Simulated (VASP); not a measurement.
# CsI in VASP: notebook, part 2 of 2

VASP 6.6.1. Earlier steps stand in the parts before.

## 5. Relaxation of the atoms, PBEsol (equal xy, yz and zx engineering shears of -0.5 %)

File INCAR:

```
ALGO = Normal ; EDIFF = 1E-7
EDIFFG = -0.002 ; ENCUT = 450
GGA = PS ; GGA_COMPAT = False
IBRION = 2 ; ISIF = 2
ISMEAR = 0 ; LASPH = True
LCHARG = False ; LREAL = False
LWAVE = False ; NELM = 120
NELMIN = 4 ; NSW = 50
PREC = Accurate ; SIGMA = 0.01
```

File KPOINTS:

```
k-points
0
Gamma
  6 6 6
```

File POSCAR:

```
CsI
1.0
    4.5031916819     -0.0112579792     -0.0112579792
   -0.0112579792      4.5031916819     -0.0112579792
   -0.0112579792     -0.0112579792      4.5031916819
Cs I
1 1
Direct
    0.0000000000      0.0000000000      0.0000000000
    0.5000000000      0.5000000000      0.5000000000
```

Potentials or basis: VASP PAW PBE potentials, release 64 (Cs_sv, I).

Launch:

```bash
$ cat potpaw_PBE.64/Cs_sv/POTCAR potpaw_PBE.64/I/POTCAR > POTCAR
$ mpirun -np 1 vasp_std > vasp.out
```

OUTCAR:

```text
EDIFF = 1E-7
   EDIFFG = -0.002
   ENCUT = 450
   GGA = PS
   IBRION = 2
   ISIF = 2
   ISMEAR = 0
   LASPH = True
   LREAL = False
   NELM = 120
   NELMIN = 4
   NSW = 50
   PREC = Accurate

 ion  position               nearest neighbor table
   1  0.000  0.000  0.000-
   2  0.500  0.500  0.500-

  LATTYP: Found a trigonal (rhomboedric) cell.
 ALAT       =     4.5032198268
 COS(alpha) =    -0.0049936876

  Lattice vectors:

 A1 = (   4.5031916819,  -0.0112579792,  -0.0112579792)
 A2 = (  -0.0112579792,   4.5031916819,  -0.0112579792)
 A3 = (  -0.0112579792,  -0.0112579792,   4.5031916819)

Analysis of symmetry for initial positions (statically):
=====================================================================
 Subroutine PRICEL returns:
 Original cell was already a primitive cell.

 Routine SETGRP: Setting up the symmetry group for a
 trigonal (rhombohedral) supercell.

 Subroutine GETGRP returns: Found 12 space group operations
 (whereof 12 operations were pure point group operations)
 out of a pool of 12 trial point group operations.

The static configuration has the point symmetry D_3d.

Analysis of symmetry for dynamics (positions and initial velocities):
[... 166 lines left out ...]

 k-point     1 :       0.0000    0.0000    0.0000
  band No.  band energies     occupation
      1     -19.3575      2.00000
      2      -9.8081      2.00000
      3      -6.0394      2.00000
      4      -6.0336      2.00000
      5      -6.0336      2.00000
      6       0.8708      2.00000
      7       0.8708      2.00000
      8       0.8723      2.00000
      9       4.7939      0.00000
     10       4.9601      0.00000
     11       4.9601      0.00000
     12       8.7518      0.00000
[... 331 lines left out ...]
 k-point    24 :      -0.3333    0.5000    0.1667
  band No.  band energies     occupation
      1     -19.3001      2.00000
      2      -9.6414      2.00000
      3      -6.3782      2.00000
      4      -6.3199      2.00000
      5      -6.0367      2.00000
      6      -0.2010      2.00000
      7       0.0273      2.00000
      8       0.5523      2.00000
      9       5.8730      0.00000
     10       6.5379      0.00000
     11       7.1779      0.00000
     12       7.6870      0.00000

 [... further k-points ...]
[... 5 lines left out ...]
  --------------------------------------------------------------------------------------
  -------------------------------------------------------------------------------------
  Total        0.0492197      0.0492197      0.0492197      0.0222231      0.0222231      0.0222231
  in kB        0.8635670      0.8635670      0.8635670      0.3899076      0.3899076      0.3899076
  external PRESSURE =       0.8635670 kB  Pullay stress =       0.0000000 kB

 VOLUME and BASIS-vectors are now :
 -----------------------------------------------------------------------------
  energy-cutoff  :      450.00
  volume of cell :       91.32
      direct lattice vectors                 reciprocal lattice vectors
     4.503191682 -0.011257979 -0.011257979     0.222067503  0.000556560  0.000556560
    -0.011257979  4.503191682 -0.011257979     0.000556560  0.222067503  0.000556560
    -0.011257979 -0.011257979  4.503191682     0.000556560  0.000556560  0.222067503

 POSITION                                       TOTAL-FORCE (eV/Angst)
 -----------------------------------------------------------------------------------
      0.00000      0.00000      0.00000         0.000000     -0.000000      0.000000
      2.24034      2.24034      2.24034        -0.000000      0.000000      0.000000
 -----------------------------------------------------------------------------------
    total drift:                                0.000000      0.000000     -0.000000

  FREE ENERGIE OF THE ION-ELECTRON SYSTEM (eV)
  ---------------------------------------------------
  free  energy   TOTEN  =        -5.7744133781 eV

  energy  without entropy=       -5.7744133781  energy(sigma->0) =       -5.77441338

 reached required accuracy - stopping structural energy minimisation
```

OSZICAR:

```text
N       E                     dE             d eps       ncg     rms          rms(c)
DAV:   1     0.846548298048E+02    0.84655E+02   -0.57698E+03   768   0.986E+02
DAV:   2     0.790222777819E+00   -0.83865E+02   -0.78791E+02  1140   0.157E+02
DAV:   3    -0.581372923782E+01   -0.66040E+01   -0.65861E+01   964   0.514E+01
DAV:   4    -0.590298621901E+01   -0.89257E-01   -0.89241E-01   952   0.740E+00
DAV:   5    -0.590395451031E+01   -0.96829E-03   -0.96825E-03   976   0.784E-01    0.141E+00
DAV:   6    -0.579599936118E+01    0.10796E+00   -0.14460E-01   852   0.186E+00    0.103E+00
DAV:   7    -0.577231740735E+01    0.23682E-01   -0.11426E-01   892   0.168E+00    0.490E-01
DAV:   8    -0.577412794932E+01   -0.18105E-02   -0.74739E-03   896   0.561E-01    0.835E-02
DAV:   9    -0.577434723380E+01   -0.21928E-03   -0.56064E-04   924   0.163E-01    0.605E-02
DAV:  10    -0.577441473022E+01   -0.67496E-04   -0.11432E-04   900   0.650E-02    0.128E-02
DAV:  11    -0.577441322902E+01    0.15012E-05   -0.35324E-05   900   0.310E-02    0.424E-03
DAV:  12    -0.577441335633E+01   -0.12731E-06   -0.29134E-06   948   0.113E-02    0.105E-03
DAV:  13    -0.577441337811E+01   -0.21781E-07   -0.11597E-07   668   0.250E-03
   1 F= -.57744134E+01 E0= -.57744134E+01  d E =-.577441E+01
```

It took 20 s on 1 thread of Intel Xeon Platinum 8259CL at 2.50GHz (Skylake/Cascade Lake), shared host; peak memory 0.18 GiB.

Results:

| Item | Value |
| --- | --- |
| Free energy | -5.7744 eV |
| Pressure after relaxing | 0.1 GPa |
| Band gap on the k mesh | 3.84 eV (least direct gap 3.92 eV) |

Final structure:
```cif
data_structure
_symmetry_space_group_name_H-M 'P 1'
_symmetry_Int_Tables_number 1
_cell_length_a 4.5032
_cell_length_b 4.5032
_cell_length_c 4.5032
_cell_angle_alpha 90.286
_cell_angle_beta 90.286
_cell_angle_gamma 90.286
_cell_volume 91.32
loop_
_atom_site_label
_atom_site_type_symbol
_atom_site_fract_x
_atom_site_fract_y
_atom_site_fract_z
_atom_site_occupancy
Cs1 Cs 0.00000 0.00000 0.00000 1
I1 I 0.50000 0.50000 0.50000 1
```

Caveat: the cell differs from its parent crystal (equal xy, yz and zx engineering shears of -0.5 %); the relaxation stopped at its first step, so nothing moved; the PAW data sets were made with another functional, which shifts forces and pressure a little; spin-orbit coupling is left out, which moves the levels of the heavy elements.

## 6. Relaxation of the atoms, PBEsol (equal xy, yz and zx engineering shears of +0.5 %)

File INCAR:

```
SYSTEM = CsI
  ALGO = Normal
  EDIFF = 1E-7
  EDIFFG = -0.002
  ENCUT = 450
  GGA = PS
  GGA_COMPAT = .False.
  IBRION = 2
  ISIF = 2
  ISMEAR = 0
  LASPH = .True.
  LCHARG = .False.
  LREAL = .False.
  LWAVE = .False.
  NELM = 120
  NELMIN = 4
  NSW = 50
  PREC = Accurate
  SIGMA = 0.01
```

File KPOINTS:

```
k-points
0
Gamma
  6 6 6
  0 0 0
```

File POSCAR:

```
CsI
1.0
    4.5031916819      0.0112579792      0.0112579792
    0.0112579792      4.5031916819      0.0112579792
    0.0112579792      0.0112579792      4.5031916819
Cs I
1 1
Direct
    0.0000000000      0.0000000000      0.0000000000
    0.5000000000      0.5000000000      0.5000000000
```

Potentials or basis: VASP PAW PBE potentials, release 64 (Cs_sv, I).

Launch:

```bash
$ cat potpaw_PBE.64/Cs_sv/POTCAR potpaw_PBE.64/I/POTCAR > POTCAR
$ mpirun -np 1 vasp_std > vasp.out
```

Run time: 20 s. Hardware: 1 thread of Intel Xeon Platinum 8259CL at 2.50GHz (Skylake/Cascade Lake), shared host; peak memory 0.18 GiB.

Results (log left out):

* Free energy: -5.7744 eV
* Pressure after relaxing: 0.1 GPa
* Band gap on the k mesh: 3.84 eV (least direct gap 3.92 eV)

Final structure:
```
Cs I
1.0
     4.50319    0.01126    0.01126
     0.01126    4.50319    0.01126
     0.01126    0.01126    4.50319
Cs I
1 1
Direct
  0.00000 0.00000 0.00000
  0.50000 0.50000 0.50000
```

Levels at points of the mesh, in eV from the valence-band top:
| k point | band 4 | band 5 | band 6 | band 7 | band 8 | band 9 | band 10 | band 11 | band 12 |
| --- | --- | --- | --- | --- | --- | --- | --- | --- | --- |
| (0.00, 0.00, 0.00) | -6.99 | -6.99 | -0.08 | -0.08 | -0.08 | 3.84 | 4.01 | 4.01 | 7.81 |
| (0.50, 0.00, 0.00) | -6.91 | -6.91 | -1.71 | -0.28 | -0.27 | 5.09 | 6.52 | 6.68 | 6.83 |
| (0.50, 0.50, 0.00) | -7.42 | -6.86 | -0.91 | -0.90 | 0.00 | 4.11 | 4.83 | 6.04 | 6.05 |
| (0.50, 0.50, 0.50) | -7.28 | -7.28 | -1.45 | -1.45 | -1.45 | 7.15 | 7.21 | 7.21 | 7.97 |

Caveat: the cell differs from its parent crystal (equal xy, yz and zx engineering shears of +0.5 %); the relaxation stopped at its first step, so nothing moved; the PAW data sets were made with another functional, which shifts forces and pressure a little; spin-orbit coupling is left out, which moves the levels of the heavy elements.

## 7. The runs side by side

| task | cell | cutoff (eV) | gap on the mesh (eV) | pressure (GPa) |
| --- | --- | --- | --- | --- |
| single point | a = 4.503 Å, 2 atoms, atomic positions A | 500 | 3.84 | 0.1 |
| single point | a = 4.503, b = 4.503, c = 4.481 Å, 2 atoms, atomic positions B | 500 | 3.84 | 0.2 |
| single point | a = 4.503, b = 4.503, c = 4.526 Å, 2 atoms, atomic positions B | 500 | 3.81 | 0.0 |
| relaxation of the atoms | atoms relaxed from a = 4.503 Å, angles 90.3°, 2 atoms, atomic positions A | 450 | 3.84 | 0.1 |
| relaxation of the atoms | atoms relaxed from a = 4.503 Å, angles 89.7°, 2 atoms, atomic positions A | 450 | 3.84 | 0.1 |

Alike in all rows: level PBEsol; potentials or basis VASP PAW PBE potentials, release 64 (Cs_sv, I); no spin polarisation; k mesh 6 × 6 × 6; smearing gaussian 0.01 eV.

Caveats: the PAW data sets were made with another functional, which shifts forces and pressure a little; spin-orbit coupling is left out, which moves the levels of the heavy elements; the relaxation stopped at its first step, so nothing moved (at least some runs).

Total energies depend on the potentials used, so only differences within one code and one set of settings carry meaning.
